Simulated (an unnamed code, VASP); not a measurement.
**One calculation of KI, two programs**

```
K I
1.0
     0.00000    3.96589    3.90522
     3.96589    0.00000    3.90522
     3.96589    3.96589    0.00000
K I
1 1
Direct
  0.00000 0.00000 0.00000
  0.25000 0.25000 0.25000
```

Change from the starting cell: uniaxial_z strain -1.5%.

Alike in both runs: task single point; functional r2SCAN; k mesh 6 × 6 × 6; no spin polarisation.

|  | VASP | unnamed code |
| --- | --- | --- |
| version | VASP 6.6.1 | unnamed code |
| potentials or method | VASP PAW PBE potentials, release 64 (K_sv, I) | plane waves, PAW |
| plane-wave cutoff (eV) | 520 | 500 |
| occupations | gaussian, width 0.01 eV | fixed |
| valence electrons in the cell | 16 | 26 |

```tsv
	VASP	unnamed code	unnamed code less VASP
gap on the k mesh at the Fermi level (eV)	4.49	4.49	+0.004
pressure (GPa)	0.1	0.1	0.00
```

VASP's potentials were made for PBE, not for r2SCAN. VASP's potentials hold 16 valence electrons a cell and the unnamed code's 26, so a difference there can come from the potentials and not from the codes. The unnamed code's warnings: xc potential rough in thin density.

Spin-orbit coupling is off throughout.

How long it took:

- unnamed code: 5.1 s of wall time on 4 threads of an Arm Neoverse V1, started by `dft run input.yaml --threads 4 --pin off --max-ram 3686MiB --backend cpu --events-out ev --progress --plain --runs-dir out`.

Each time is that of a single run on a host shared with other jobs, which can slow it. A time includes anything else that the run computed. The unnamed code was a development build.
